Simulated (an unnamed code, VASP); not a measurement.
## OsBr3 in VASP and in the unnamed code

```
Os Br
1.0
     5.24601    0.00000    0.00000
     0.00000    5.24601    0.00000
     0.00000    0.00000    5.24601
Os Br
1 3
Direct
  0.00000 0.00000 0.00000
  0.50000 0.00000 0.00000
  0.00000 0.00000 0.50000
  0.00000 0.50000 0.00000
```

Alike in both runs: task single point; functional PBE; k mesh 6 × 6 × 6; occupations gaussian, width 0.05 eV; collinear spin; Hubbard terms Os d U = 2.0 eV.

```csv
,VASP,unnamed code
version,VASP 6.6.1,unnamed code
potentials or method,"VASP PAW PBE potentials, release 64 (Os, Br)","scalar-relativistic, plane waves, PAW"
plane-wave cutoff (eV),520,420
valence electrons in the cell,29,37
```

```tsv
	VASP	unnamed code	unnamed code less VASP
gap on the k mesh at the Fermi level (eV)	none	none	-
pressure (GPa)	-1.4	-1.4	+0.01
net moment per atom (μB)	0.88	0.87	-0.002
size of the moment on the site where the two differ most (μB)	3.09	2.41	-0.675
```

Site moments also hang on the region over which each program counts them. The programs project onto different local orbitals, so the same U acts differently, and such runs can settle in different states. A gap of «none» marks a metal or a gap that the smearing closes. VASP's potentials hold 29 valence electrons a cell and the unnamed code's 37, so a difference there can come from the potentials and not from the codes. The unnamed code's warnings: filled band counts differ across k points, stability check not made, xc potential rough in thin density.

Spin-orbit coupling is off throughout.

Cost of the runs:

- unnamed code: 7.1 s of wall time on 2 threads of an Arm Neoverse V2, started by `dft run input.yaml --threads 2 --pin off --max-ram 2662MiB --backend cpu --events-out ev --progress --plain --runs-dir out`.

Each time is that of a single run on a host shared with other jobs, which can slow it. A run may also have computed things that aren't shown. The unnamed code was a development build.
